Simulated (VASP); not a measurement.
Write the native input for VASP 6.6.1 that does the following.

```
Task                   : single point
Functional             : PBE
Dispersion             : D3(BJ)
Potentials or basis    : VASP PAW PBE potentials, release 64 (Te, Pb_d)
Cutoff                 : 500 eV
k mesh                 : 8 × 8 × 8
Occupations            : gaussian, width 0.02 eV
Spin                   : no spin polarisation
Dipole correction      : no
Further INCAR settings : ALGO = Normal; EDIFF = 1e-06; NBANDS = 17
```

The structure of TePb lies in POSCAR:

```
TePb
1.0
    0.0000000000      3.1687916535      3.1687916535
    3.1687916535      0.0000000000      3.1687916535
    3.1687916535      3.1687916535      0.0000000000
Te Pb
1 1
Direct
    0.5000000000      0.5000000000      0.5000000000
    0.0000000000      0.0000000000      0.0000000000
```

The input as run:

INCAR

```
ALGO = Normal ; EDIFF = 1E-6
ENCUT = 500 ; GGA = PE
GGA_COMPAT = F ; ISIF = 2
ISMEAR = 0 ; IVDW = 12
LASPH = T ; LCHARG = F
LREAL = F ; LWAVE = F
NBANDS = 17 ; NELM = 120
PREC = Accurate ; SIGMA = 0.02
```

KPOINTS

```
k-points
0
Gamma
  8 8 8
```

Potentials or basis: VASP PAW PBE potentials, release 64 (Te, Pb_d).

The run is started by

```console
$ cat potpaw_PBE.64/Te/POTCAR potpaw_PBE.64/Pb_d/POTCAR > POTCAR
$ mpirun -np 1 vasp_std > vasp.out
```

It gave:

```json
{
 "Pressure": "3.0 GPa",
 "Band gap on the k mesh": "0.60 eV",
 "Dispersion energy per atom": "-0.427 eV"
}
```

Caveat: the cell stands under pressure; spin-orbit coupling is left out, which moves the levels of the heavy elements.

It took 26 s on 1 thread of Intel(R) Xeon(R) Platinum 8259CL CPU @ 2.50GHz (Skylake/Cascade Lake) (shared host), peak memory 0.22 GiB.
